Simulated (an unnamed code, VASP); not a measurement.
**Cd: VASP beside the unnamed code**

File POSCAR:

```
Cd
1.0
    2.9588769815      0.0000000000      0.0000000000
   -1.4794384907      2.5624626327      0.0000000000
    0.0000000000      0.0000000000      5.5799465150
Cd
2
Direct
    0.6666666667      0.3333333333      0.7500000000
    0.3333333333      0.6666666667      0.2500000000
```

The input INCAR.step1:

```
SYSTEM = Cd
PREC     = Accurate       ! precision mode
ENCUT    = 700            ! plane-wave cutoff, eV
ISMEAR   = -1             ! smearing method
SIGMA    = 0.05           ! smearing width, eV
LREAL    = .False.        ! projectors in reciprocal space
LASPH    = .True.         ! aspherical terms in the spheres
NELM     = 120            ! most SCF steps
NBANDS   = 27             ! bands
GGA      = PE             ! functional
ALGO     = Normal         ! electronic algorithm
EDIFF    = 1E-5           ! SCF threshold, eV
LWAVE    = .True.         ! write WAVECAR
LCHARG   = .False.        ! write CHGCAR
GGA_COMPAT= .False.
```

Contents of INCAR.step2:

```
SYSTEM = Cd
PREC     = Accurate       ! precision mode
ENCUT    = 700            ! plane-wave cutoff, eV
EDIFF    = 1E-6           ! SCF threshold, eV
ISMEAR   = -1             ! smearing method
SIGMA    = 0.05           ! smearing width, eV
LREAL    = .False.        ! projectors in reciprocal space
LASPH    = .True.         ! aspherical terms in the spheres
NELM     = 120            ! most SCF steps
ALGO     = Normal         ! electronic algorithm
ISIF     = 2              ! what is computed and relaxed
LWAVE    = .False.        ! write WAVECAR
LCHARG   = .True.         ! write CHGCAR
METAGGA  = R2SCAN         ! meta-GGA
LMIXTAU  = .True.       
LELF     = .True.         ! ELF
LVHAR    = .True.       
NBANDS   = 27             ! bands
ISTART   = 1            
GGA_COMPAT= .False.
```

File KPOINTS:

```
Automatic mesh
0
Gamma
  10 10 5
  0 0 0
```

Contents of input.yaml:

```yaml
crystal:
  lattice:
    - [2.9588769815, 0.0, 0.0]
    - [-1.4794384907, 2.5624626327, 0.0]
    - [0.0, 0.0, 5.579946515]
  atoms:
    - { symbol: Cd, position: [0.6666666667, 0.3333333333, 0.75] }
    - { symbol: Cd, position: [0.3333333333, 0.6666666667, 0.25] }
hamiltonian:
  xc: r2scan
  pseudopotentials: { kind: paw }
kpoints:
  mp_grid: { grid: [10, 10, 5] }
scf:
  occupations: { method: fermi_dirac, width: 0.05 }
output:
  forces: true
  stress: true
  eigenvalues: true
```

Alike in both runs: task single point; functional r2SCAN; k mesh 10 × 10 × 5; occupations fermi-dirac, width 0.05 eV; no spin polarisation.

|  | VASP | unnamed code |
| --- | --- | --- |
| version | VASP 6.6.1 | unnamed code |
| potentials or method | VASP PAW PBE potentials, release 64 (Cd_sv_GW) | unnamed-code PAW |
| plane-wave cutoff (eV) | 700 | 500 |
| valence electrons in the cell | 40 | 40 |

|  | VASP | unnamed code | unnamed code less VASP |
| --- | --- | --- | --- |
| gap on the k mesh at the Fermi level (eV) | none | none | - |
| pressure (GPa) | 1.8 | 1.8 | +0.02 |
| traceless stress, the component that is largest in VASP (GPa) | -0.51 | -0.48 | +0.030 |

VASP's potentials were made for PBE, not for r2SCAN. A gap of «none» marks a metal or a gap that the smearing closes. With one functional, cell and mesh, what is left measures potentials, basis and numerics.

How long it took:

- unnamed code: 1.9 s of wall time on 2 threads of an Intel Xeon Platinum 8488C (Sapphire Rapids), started by `dft run input.yaml --threads 2 --pin off --max-ram 5632MiB --backend cpu --events-out ev --progress --plain --runs-dir out`.

Each time is that of a single run on a host shared with other jobs, which can slow it. A run may also have computed things that aren't shown. The unnamed code was a development build. These times show the scale of the cost.
